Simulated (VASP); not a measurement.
Input of a VASP 6.6.1 run:

INCAR

```
SYSTEM = Ca2ZrN2
ALGO = Normal
EDIFF = 1E-6
ENCUT = 600
GGA = PE
GGA_COMPAT = .False.
ISIF = 2
ISMEAR = 0
LASPH = .True.
LCHARG = .False.
LREAL = .False.
LWAVE = .False.
NBANDS = 29
NELM = 120
PREC = Accurate
SIGMA = 0.15
```

File KPOINTS:

```
k-points
0
Gamma
  5 5 5
  0 0 0
```

Contents of POSCAR:

```
Ca2ZrN2
1.0
   -2.1504147353      2.1504147353      5.5081233792
    2.1504147353     -2.1504147353      5.5081233792
    2.1504147353      2.1504147353     -5.5081233792
Ca Zr N
2 1 2
Direct
    0.3714367537      0.3714367537      0.0000000000
    0.6285632463      0.6285632463      0.0000000000
    0.0000000000      0.0000000000      0.0000000000
    0.5000000000      0.0000000000      0.5000000000
    0.0000000000      0.5000000000      0.5000000000
```

Potentials or basis: VASP PAW PBE potentials, release 64 (Ca_sv, Zr_sv, N).

Command:

```console
$ cat potpaw_PBE.64/Ca_sv/POTCAR potpaw_PBE.64/Zr_sv/POTCAR potpaw_PBE.64/N/POTCAR > POTCAR
$ mpirun -np 1 vasp_std > vasp.out
```

Question: Predict the band gap on the k mesh.

Answer: 0.63 eV (least direct gap 0.68 eV).

Question: Predict the pressure.

Answer: 0.6 GPa.

Question: Predict the largest force.

Answer: 0.036 eV/Å.

Stress tensor (GPa, compression positive):
```
0.74 0.00 0.00
0.00 0.74 0.00
0.00 0.00 0.21
```

A k mesh can miss the band edges.

The PBE single point behind this (5 atoms in its input) took 2.1 min on one MPI rank of Intel Xeon 8481C. The host was shared with other jobs, which can slow a run.
